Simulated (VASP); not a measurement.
# Cs (Im-3m) in VASP: single point with revPBE

Aim: the single point of Cs with revPBE.

Everything below comes from runs of VASP 6.6.1. Logs are shortened: lines on timing, memory, paths and dates and some standing lists are left out, and cuts for length are marked.

## (1) The cell of the first run

The structure is cubic, space group Im-3m (No. 229). Conventional cell: a = 6.363 Å, b = 6.363 Å, c = 6.363 Å, α = 90.00°, β = 90.00°, γ = 90.00°.

## (2) Single point, revPBE, non-collinear spin, zero start, spin-orbit coupling

INCAR

```
SYSTEM = Cs
ALGO = Normal ; EDIFF = 1E-6
ENCUT = 500 ; GGA = RE
GGA_COMPAT = .FALSE. ; ISIF = 2
ISMEAR = -1 ; LASPH = .TRUE.
LCHARG = .FALSE. ; LORBIT = 11
LORBMOM = .TRUE. ; LREAL = .FALSE.
LSORBIT = .TRUE. ; LWAVE = .FALSE.
MAGMOM = 0 0 0 ; NBANDS = 20
NELM = 200 ; PREC = Accurate
SIGMA = 0.1
```

KPOINTS

```
k-points
0
G
  7 7 7
  0 0 0
```

POSCAR

```
Cs
1.0
   -3.1815193237      3.1815193237      3.1815193237
    3.1815193237     -3.1815193237      3.1815193237
    3.1815193237      3.1815193237     -3.1815193237
Cs
1
Direct
    0.0000000000      0.0000000000      0.0000000000
```

Potentials or basis: VASP PAW PBE potentials, release 64 (Cs_sv).

Command:

```bash
cat potpaw_PBE.64/Cs_sv/POTCAR > POTCAR
mpirun -np 1 vasp_ncl > vasp.out
```

OUTCAR:

```text
SYSTEM = Cs
   EDIFF = 1E-6
   ENCUT = 500
   GGA = RE
   ISIF = 2
   ISMEAR = -1
   LASPH = .TRUE.
   LORBIT = 11
   LREAL = .FALSE.
   LSORBIT = .TRUE.
   NELM = 200
   PREC = Accurate

 ion  position               nearest neighbor table
   1  0.000  0.000  0.000-

  LATTYP: Found a body centered cubic cell.
 ALAT       =     6.3630386474

  Lattice vectors:

 A1 = (  -3.1815193237,   3.1815193237,   3.1815193237)
 A2 = (   3.1815193237,  -3.1815193237,   3.1815193237)
 A3 = (   3.1815193237,   3.1815193237,  -3.1815193237)

Analysis of symmetry for initial positions (statically):
=====================================================================
 Subroutine PRICEL returns:
 Original cell was already a primitive cell.

 Routine SETGRP: Setting up the symmetry group for a
 body centered cubic supercell.

 Subroutine GETGRP returns: Found 48 space group operations
 (whereof 48 operations were pure point group operations)
 out of a pool of 48 trial point group operations.

The static configuration has the point symmetry O_h .

Analysis of symmetry for dynamics (positions and initial velocities):
=====================================================================
 Subroutine PRICEL returns:
 Original cell was already a primitive cell.

 Routine SETGRP: Setting up the symmetry group for a
 body centered cubic supercell.

 Subroutine GETGRP returns: Found 48 space group operations
 (whereof 48 operations were pure point group operations)
 out of a pool of 48 trial point group operations.

The dynamic configuration has the point symmetry O_h .

Analysis of structural, dynamic, and magnetic symmetry:
=====================================================================
 Subroutine PRICEL returns:
 Original cell was already a primitive cell.

 Routine SETGRP: Setting up the symmetry group for a
 body centered cubic supercell.

 Subroutine GETGRP returns: Found 48 space group operations
 (whereof 48 operations were pure point group operations)
 out of a pool of 48 trial point group operations.

The overall configuration has the point symmetry O_h .

 Subroutine INISYM returns: Found 48 space group operations
 (whereof 48 operations are pure point group operations),
 and found     1 'primitive' translations

----------------------------------------------------------------------------------------

                                     Primitive cell

  volume of cell :     128.8142

  direct lattice vectors                    reciprocal lattice vectors
    -3.181519324  3.181519324  3.181519324     0.000000000  0.157157618  0.157157618
     3.181519324 -3.181519324  3.181519324     0.157157618  0.000000000  0.157157618
     3.181519324  3.181519324 -3.181519324     0.157157618  0.157157618  0.000000000

  length of vectors
     5.510553114  5.510553114  5.510553114     0.222254435  0.222254435  0.222254435

  position of ions in fractional coordinates (direct lattice)
     0.000000000  0.000000000  0.000000000

  ion indices of the primitive-cell ions
   primitive index   ion index
                 1           1

----------------------------------------------------------------------------------------

 KPOINTS: k-points

Automatic generation of k-mesh.
 Grid dimensions read from file:
 generate k-points for:    7    7    7

 Generating k-lattice:

  Cartesian coordinates                     Fractional coordinates (reciprocal lattice)
     0.000000000  0.022451088  0.022451088     0.142857143  0.000000000  0.000000000
     0.022451088  0.000000000  0.022451088     0.000000000  0.142857143  0.000000000
     0.022451088  0.022451088  0.000000000     0.000000000  0.000000000  0.142857143

  Length of vectors
     0.031750634  0.031750634  0.031750634

  Shift w.r.t. Gamma in fractional coordinates (k-lattice)
     0.000000000  0.000000000  0.000000000

 Subroutine IBZKPT returns following result:
[... 41 lines left out ...]
   LASPH  =      T    aspherical Exc in radial PAW
   ENCUT  =  500.0 eV  36.75 Ry    6.06 a.u.  10.05 10.05 10.05*2*pi/ulx,y,z
   NELM   =    200;   NELMIN=  2; NELMDL= -5     # of ELM steps
   EDIFF  = 0.1E-05   stopping-criterion for ELM
   LREAL  =      F    real-space projection
   EDIFFG = 0.1E-04   stopping-criterion for IOM
   NSW    =      0    number of steps for IOM
   IBRION =     -1    ionic relax: 0-MD 1-quasi-New 2-CG
   NFREE  =      0    steps in history (QN), initial steepest desc. (CG)
   ISIF   =      2    stress and relaxation
   ISYM   =      2    0-nonsym 1-usesym 2-fastsym
   POTIM  = 0.5000    time-step for ionic-motion
   TEBEG  =    0.0;   TEEND  =   0.0 temperature during run
   PSTRESS=    0.0 pullay stress
   NELECT =       9.0000    total number of electrons
   NUPDOWN=      -1.0000    fix difference up-down
   EMIN   =  10.00;   EMAX   =-10.00  energy-range for DOS
   EFERMI =   0.00;   METHOD = LEGACY
   ISMEAR =    -1;   SIGMA  =   0.10  broadening in eV -4-tet -1-fermi 0-gaus
   EFERMI_NEDOS =   21; number of points for ismear=-14 and -15
   IALGO  =     38    algorithm
   IMIX   =      4    mixing-type and parameters
     AMIX     =   0.40;   BMIX     =  1.00
     AMIX_MAG =   1.60;   BMIX_MAG =  1.00
  volume/ion in A,a.u.               =     128.81       869.28
  Fermi-wavevector in a.u.,A,eV,Ry     =   0.674271  1.274187  6.185770  0.454641
  Thomas-Fermi vector in A             =   1.750939
   LORBIT       =     11    0 simple, 1 ext, 2 COOP (PROOUT), +10 PAW based schemes
   GGA     = RE    functional components
   LHFCALC =     F    Hartree Fock is set to
   AEXX    =    0.0000 exact exchange contribution
   IVDW    =     0    specifies the selected vdW correction
   LEPSILON=     F    determine dielectric tensor
   LRPA    =     F    only Hartree local field effects (RPA)
  energy-cutoff  :      500.00
  volume of cell :      128.81
 maximum number of plane-waves:      6638
   NGX = 21   NGY = 21   NGZ = 21

 number of electron       9.0000000 magnetization       0.0000000      0.0000000      0.0000000

 number of electron       8.9999998 magnetization       0.0000000     -0.0000000     -0.0000000

 number of electron       8.9999998 magnetization      -0.0000000      0.0000000      0.0000000

 Free energy of the ion-electron system (eV)
  ---------------------------------------------------
  ext. energy  EPLUGINS =         0.00000000
  ---------------------------------------------------
  free energy    TOTEN  =        -0.93629252 eV

  energy without entropy =       -0.89691793  energy(sigma->0) =       -0.91660522

 E-fermi :   0.2906     XC(G=0):  -5.0205

 val. band max:        0.2753468802   @ k =  -0.2857   0.4286   0.1429
 cond. band min:       0.3673699277   @ k =  -0.4286   0.4286   0.1429
 fundamental gap:      0.0920230476
 Fermi energy:         0.2905982098

 k-point     1 :       0.0000    0.0000    0.0000
  band No.  band energies     occupation
      1     -23.6820      1.00000
      2     -23.6820      1.00000
      3     -11.5269      1.00000
      4     -11.5269      1.00000
      5      -9.9535      1.00000
      6      -9.9535      1.00000
[... 449 lines left out ...]
     19       4.3280      0.00000
     20       4.3280      0.00000

------------------------ aborting loop because EDIFF is reached ----------------------------------------

  FORCE on cell =-STRESS in cart. coord.  units (eV):
  Direction    XX          YY          ZZ          XY          YZ          ZX
  --------------------------------------------------------------------------------------
  -------------------------------------------------------------------------------------
  Total       -0.0047330     -0.0047330     -0.0047330      0.0000000     -0.0000000      0.0000000
  in kB       -0.0588688     -0.0588688     -0.0588688      0.0000000     -0.0000000      0.0000000
  external PRESSURE =      -0.0588688 kB  Pullay stress =       0.0000000 kB

 VOLUME and BASIS-vectors are now :
 -----------------------------------------------------------------------------
  energy-cutoff  :      500.00
  volume of cell :      128.81
      direct lattice vectors                 reciprocal lattice vectors
    -3.181519324  3.181519324  3.181519324     0.000000000  0.157157618  0.157157618
     3.181519324 -3.181519324  3.181519324     0.157157618  0.000000000  0.157157618
     3.181519324  3.181519324 -3.181519324     0.157157618  0.157157618  0.000000000

 POSITION                                       TOTAL-FORCE (eV/Angst)
 -----------------------------------------------------------------------------------
      0.00000      0.00000      0.00000        -0.000000      0.000000     -0.000000
 -----------------------------------------------------------------------------------
    total drift:                               -0.000000     -0.000000     -0.000000

  FREE ENERGIE OF THE ION-ELECTRON SYSTEM (eV)
  ---------------------------------------------------
  free  energy   TOTEN  =        -0.9362925222 eV

  energy  without entropy=       -0.8969179255  energy(sigma->0) =       -0.91660522

 orbital moment (x)

 # of ion     p       d       tot
 ----------------------------------------
  1        -0.000   0.000  -0.000
 ----------------------------------------
           -0.000   0.000  -0.000

 orbital moment (y)

 # of ion     p       d       tot
 ----------------------------------------
  1        -0.000  -0.000  -0.000
 ----------------------------------------
           -0.000  -0.000  -0.000

 orbital moment (z)

 # of ion     p       d       tot
 ----------------------------------------
  1         0.000   0.000   0.000
 ----------------------------------------
            0.000   0.000   0.000

 Spin-Orbit-Coupling matrix elements

 Ion:    1  E_soc:     -0.3239307
 l=   1
     0.0000000    -0.0539862    -0.0539862
    -0.0539862     0.0000000    -0.0539862
    -0.0539862    -0.0539862     0.0000000
 l=   2
     0.0000000    -0.0000001     0.0000000    -0.0000001    -0.0000022
    -0.0000001     0.0000000    -0.0000016    -0.0000001    -0.0000005
     0.0000000    -0.0000016     0.0000000    -0.0000016     0.0000000
    -0.0000001    -0.0000001    -0.0000016     0.0000000    -0.0000005
    -0.0000022    -0.0000005     0.0000000    -0.0000005     0.0000000
 l=   3
     0.0000000     0.0000000     0.0000000     0.0000000     0.0000000     0.0000000     0.0000000
     0.0000000     0.0000000     0.0000000     0.0000000     0.0000000     0.0000000     0.0000000
     0.0000000     0.0000000     0.0000000     0.0000000     0.0000000     0.0000000     0.0000000
     0.0000000     0.0000000     0.0000000     0.0000000     0.0000000     0.0000000     0.0000000
     0.0000000     0.0000000     0.0000000     0.0000000     0.0000000     0.0000000     0.0000000
     0.0000000     0.0000000     0.0000000     0.0000000     0.0000000     0.0000000     0.0000000
     0.0000000     0.0000000     0.0000000     0.0000000     0.0000000     0.0000000     0.0000000

 total charge

# of ion       s       p       d       tot
------------------------------------------
    1        1.854   4.701   0.008   6.562

 magnetization (x)

# of ion       s       p       d       tot
------------------------------------------
    1       -0.000   0.000  -0.000  -0.000

 magnetization (y)

# of ion       s       p       d       tot
------------------------------------------
    1        0.000   0.000   0.000   0.000

 magnetization (z)

# of ion       s       p       d       tot
------------------------------------------
    1        0.000   0.000  -0.000   0.000
```

Wall time 94 s (1 thread of Intel Xeon 8481C, shared host); peak memory 0.5 GiB.

Results:

```yaml
Free_energy: -0.9363 eV
Pressure: 0.0 GPa
Net_moment: 0.00 μB per cell
Valence_electrons_inside_the_program's_atomic_spheres: Cs 6.56
```

Moments on the atoms (μB; x, y, z):
```
Cs  0.00 0.00 0.00
```

Caveat: the PAW data sets were made with another functional, which shifts forces and pressure a little.
